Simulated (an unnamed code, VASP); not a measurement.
# One calculation of V, two programs

File INCAR:

```
SYSTEM = V
  PREC = Accurate
  ENCUT = 520
  EDIFF = 1E-8
  ISMEAR = -1
  SIGMA = 0.03
  LREAL = .False.
  LASPH = .True.
  NELM = 150
  ALGO = Normal
  ISIF = 2
  LWAVE = .False.
  LCHARG = .False.
  ISPIN = 2
  MAGMOM = 1.5
  LORBIT = 11
  LMAXMIX = 4
  GGA = PS
  LEFG = .True.
  NBANDS = 16
```

File KPOINTS:

```
Automatic mesh
0
Gamma
  19 19 19
  0 0 0
```

File POSCAR:

```
V
1.0
   -1.5079397615      1.5079397615      1.5079397615
    1.5079397615     -1.5079397615      1.5079397615
    1.5079397615      1.5079397615     -1.5079397615
V
1
Direct
    0.0000000000      0.0000000000      0.0000000000
```

Input for the unnamed code:

```yaml
crystal:
  lattice:
    - [-1.5079397615, 1.5079397615, 1.5079397615]
    - [1.5079397615, -1.5079397615, 1.5079397615]
    - [1.5079397615, 1.5079397615, -1.5079397615]
  atoms:
    - { symbol: V, position: [0.0, 0.0, 0.0], spin: 1.5 }
magnetization:
  spin_polarized: true
kpoints:
  mp_grid: { grid: [19, 19, 19] }
scf:
  occupations: { method: fermi_dirac, width: 0.03 }
hamiltonian:
  xc: pbesol
  pseudopotentials: { kind: all_electron, datasets: crystal }
output:
  forces: true
  stress: true
  eigenvalues: true
  efg: { contact_densities: true }
```

Change from the starting cell: volume scaled by 0.99, crystal datasets.

Alike in both runs: task electric field gradients; functional PBEsol; k mesh 19 × 19 × 19; occupations fermi-dirac, width 0.03 eV; collinear spin.

|  | VASP | unnamed code |
| --- | --- | --- |
| version | VASP 6.6.1 | unnamed code |
| potentials or method | VASP PAW PBE potentials, release 64 (V_sv), cutoff 520 eV | all-electron PAW with datasets made for the crystal, scalar-relativistic |

The unnamed code gave:

| Quantity | Value |
| --- | --- |
| pressure (GPa) | -10.3 |
| net moment per atom (μB) | 0.00 |

Question: What did VASP give for the same quantities?

Answer: Pressure (GPa): -10.1; net moment per atom (μB): 0.00.

VASP's potentials were made for PBE, not for PBEsol. The unnamed code ran all-electron here, and VASP with PAW potentials. The unnamed code's warnings: seeded moment not kept.

Run times:

- unnamed code: 21 s of wall time on 1 thread of an Arm Neoverse V1, started by `dft run input.yaml --threads 1 --pin off --max-ram 3072MiB --backend cpu --events-out ev --progress --plain --runs-dir out`.

Each run was timed once on a host shared with other jobs, which can slow it. A run may also have computed things that aren't shown. The unnamed code was a development build. These times show the scale of the cost.
